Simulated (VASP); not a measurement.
A run of VASP 6.6.1 is set up as follows.

INCAR

```
SYSTEM = Na
  ALGO = Fast
  EDIFF = 1E-6
  ENCUT = 520
  GGA = PE
  ISIF = 2
  ISMEAR = 0
  LASPH = .TRUE.
  LCHARG = .FALSE.
  LREAL = .FALSE.
  LWAVE = .FALSE.
  NBANDS = 10
  NELM = 60
  PREC = Accurate
  SIGMA = 0.15
```

KPOINTS

```
k-points
0
G
  16 16 16
  0 0 0
```

File POSCAR:

```
Na
1.0
   -2.1810250000      2.1810250000      2.1810250000
    2.1810250000     -2.1810250000      2.1810250000
    2.1810250000      2.1810250000     -2.1810250000
Na
1
Direct
    0.0000000000      0.0000000000      0.0000000000
```

Potentials or basis: VASP PAW PBE potentials, release 64 (Na_pv).

Command:

```console
$ cat potpaw_PBE.64/Na_pv/POTCAR > POTCAR
$ mpirun -np 1 vasp_std > vasp.out
```

(1) What does it give for the band gap on the k mesh?

(2) Predict the pressure.

Answers

(1) zero (an odd number of electrons rules out a gap without spin polarisation).

(2) -0.8 GPa.

Caveat: the cell differs from its parent crystal (strain +0.030 along x and y, +0.030 along z).

The PBE single point behind this needed 15 s on one MPI rank of Intel Xeon 6975P-C (Granite Rapids). The host was shared, so the time is rough.
